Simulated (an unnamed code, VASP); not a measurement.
**One calculation of GaN, two programs**

```
Ga N
1.0
    -2.27424   -2.27424    0.00000
     2.27424   -2.27424    0.00000
     0.00000    0.00000   10.59695
Ga N
4 4
Direct
  0.50000 0.50000 0.16096
  0.00000 0.00000 0.37557
  0.50000 0.50000 0.59018
  0.00000 0.00000 0.80480
  0.50000 0.00000 0.26827
  0.00000 0.50000 0.48288
  0.50000 0.00000 0.69749
  0.00000 0.50000 0.05365
```

Alike in both runs: task single point; functional PBE; k mesh 8 × 8 × 3; occupations gaussian, width 0.05 eV; no spin polarisation.

|  | VASP | unnamed code |
| --- | --- | --- |
| version | VASP 6.6.1 | unnamed code |
| potentials or method | VASP PAW PBE potentials, release 64 (Ga_d, N), cutoff 520 eV | scalar-relativistic, plane waves, PAW |
| valence electrons in the cell | 72 | 72 |

VASP gave:

- gap on the k mesh at the Fermi level (eV): none
- pressure (GPa): -2.4
- traceless stress, the component that is largest in VASP (GPa): -5.04
- rms of the force components (eV/Å): 0.617

Estimate the unnamed code's values.

gap on the k mesh at the Fermi level (eV): none; pressure (GPa): -2.5; traceless stress, the component that is largest in VASP (GPa): -5.04; rms of the force components (eV/Å): 0.614.

Atom by atom the forces differ by 0.006 eV/Å (rms over components). A gap of «none» marks a metal or a gap that the smearing closes. The functional is the same, so the differences come from potentials, cutoffs and numerics.

How long it took:

- unnamed code: 13 s of wall time on 2 threads of an Arm Neoverse V2, started by `dft run input.yaml --threads 2 --pin off --max-ram 5120MiB --backend cpu --events-out ev --progress --plain --runs-dir out`.

Each time is that of a single run on a host shared with other jobs, which can slow it. A time includes anything else that the run computed. The unnamed code was a development build. These times show the scale of the cost.
